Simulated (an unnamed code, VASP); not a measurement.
ZrS2 in VASP and in the unnamed code

```xyz
3
Lattice="3.6744 0.0000 0.0000 -1.8372 3.1821 0.0000 0.0000 0.0000 5.6812" Properties=species:S:1:pos:R:3 pbc="T T T"
Zr    0.0000    0.0000    0.0000
S     0.0000    2.1214    1.4358
S     1.8372    1.0607    4.2454
```

Change from the starting cell: uniaxial_z strain -3.0%.

Alike in both runs: task single point; functional r2SCAN; k mesh 12 × 12 × 4; occupations fermi-dirac, width 0.02 eV; non-collinear spin, spin-orbit coupling.

```csv
,VASP,unnamed code
version,VASP 6.6.1,unnamed code
potentials or method,"VASP PAW PBE potentials, release 64 (Zr_sv, S)","plane waves, PAW"
plane-wave cutoff (eV),550,500
valence electrons in the cell,24,24
```

The unnamed code gave:

```
pressure (GPa)                                                : 1.6
traceless stress, the component that is largest in VASP (GPa) : 0.74
rms of the force components (eV/Å)                            : 0.020
```

What did VASP give for the same quantities?

Pressure (GPa): 1.6; traceless stress, the component that is largest in VASP (GPa): 0.76; rms of the force components (eV/Å): 0.018.

VASP's potentials were made for PBE, not for r2SCAN. Atom by atom the forces differ by 0.001 eV/Å (rms over components).

Cost of the runs:

|  | VASP | unnamed code |
| --- | --- | --- |
| wall time | not given | 31 s |
| run on | 1 core | 2 threads |
| processor | Intel Xeon Platinum 8259CL (Skylake/Cascade Lake) | AMD EPYC 7R13 (Zen 3) |
| GPUs | none | 1 NVIDIA H100 GPU |
| launch command | `mpirun -np 1 vasp_ncl > vasp.out` | not recorded |

Each run was timed once on a host shared with other jobs, which can slow it. A time includes anything else that the run computed. The unnamed code was a development build.
